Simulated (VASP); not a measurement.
Here is a VASP 6.6.1 calculation.

INCAR

```
  ALGO = Normal
  EDIFF = 1E-6
  ENCUT = 520
  GGA = PE
  ISIF = 2
  ISMEAR = 0
  LASPH = True
  LCHARG = True
  LELF = True
  LREAL = False
  LVHAR = True
  LWAVE = False
  NBANDS = 38
  NELM = 80
  PREC = Accurate
  SIGMA = 0.1
```

File KPOINTS:

```
k-points
0
Gamma
  4 4 4
```

The input POSCAR:

```
Si4NiPt3
1.0
    4.7846957000      0.0000000000      0.0000000000
    0.0000000000      4.7846957000      0.0000000000
    0.0000000000      0.0000000000      4.9429167000
Si Ni Pt
4 1 3
Direct
    0.0000000000      0.0000000000      0.1465230000
    0.5000000000      0.5000000000      0.1703830000
    0.5000000000      0.0000000000      0.8348610000
    0.0000000000      0.5000000000      0.8348610000
    0.0000000000      0.0000000000      0.6733890000
    0.5000000000      0.5000000000      0.6805060000
    0.5000000000      0.0000000000      0.3297390000
    0.0000000000      0.5000000000      0.3297390000
```

Potentials or basis: VASP PAW PBE potentials, release 64 (Si, Ni, Pt).

Run with:

```console
$ cat potpaw_PBE.64/Si/POTCAR potpaw_PBE.64/Ni/POTCAR potpaw_PBE.64/Pt/POTCAR > POTCAR
$ mpirun -np 1 vasp_std > vasp.out
```

(1) Estimate the band gap on the k mesh.

(2) Predict the pressure.

(3) Estimate the largest force.

Answers

(1) zero (bands 28 and 29 overlap by 1.26 eV).

(2) -0.1 GPa.

(3) 0.107 eV/Å.

Caveat: spin-orbit coupling is left out, which moves the levels of the heavy elements.

The PBE single point behind this (8 atoms in its input) took 44 s of wall time on one MPI rank of Intel Xeon 6975P-C (Granite Rapids). The host was shared, so the time is rough.
